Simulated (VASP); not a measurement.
Here is a VASP 6.6.1 calculation.

The input INCAR:

```
SYSTEM = Cd3SeS2
PREC = Accurate ; ENCUT = 520
EDIFF = 1E-6 ; ISMEAR = 0
SIGMA = 0.1 ; LREAL = .FALSE.
LASPH = .TRUE. ; NELM = 100
ALGO = Normal ; ISIF = 2
LWAVE = .FALSE. ; LCHARG = .FALSE.
GGA = PE ; NBANDS = 66
```

KPOINTS

```
Automatic mesh
0
G
  4 2 4
  0 0 0
```

Contents of POSCAR:

```
Cd3SeS2
1.0
   -4.2563628040      4.2563628040      0.0000000000
    4.2563628040      4.2563628040      0.0000000000
    2.1281814020     -2.1281814020     -9.0083214016
Cd Se S
6 2 4
Direct
    0.0000000000      0.2500000000      0.5000000000
    0.5000000000      0.7500000000      0.5000000000
    0.6611286641      0.2500000000      0.8222573283
    0.1611286641      0.7500000000      0.8222573283
    0.3388713359      0.2500000000      0.1777426717
    0.8388713359      0.7500000000      0.1777426717
    0.0000000000      0.0000000000      0.0000000000
    0.5000000000      0.5000000000      0.0000000000
    0.1695541953      0.5000000000      0.3391083905
    0.6695541953      1.0000000000      0.3391083905
    0.3304458047      0.0000000000      0.6608916095
    0.8304458047      0.5000000000      0.6608916095
```

Potentials or basis: VASP PAW PBE potentials, release 64 (Cd, Se, S).

Command:

```bash
$ cat potpaw_PBE.64/Cd/POTCAR potpaw_PBE.64/Se/POTCAR potpaw_PBE.64/S/POTCAR > POTCAR
$ mpirun -np 1 vasp_std > vasp.out
```

**Question.** Predict the pressure.

**Answer.** 0.3 GPa.

**Question.** What does it give for the band gap on the k mesh?

**Answer.** 0.80 eV.

Caveat: the k points lie up to 0.52 Å⁻¹ apart; semilocal functionals underestimate gaps, and a narrow one can read as zero.

The PBE single point behind this (12 atoms in its input) needed 5.9 min of wall time on one MPI rank of Intel Xeon 8481C. The host was shared, so the time is rough.
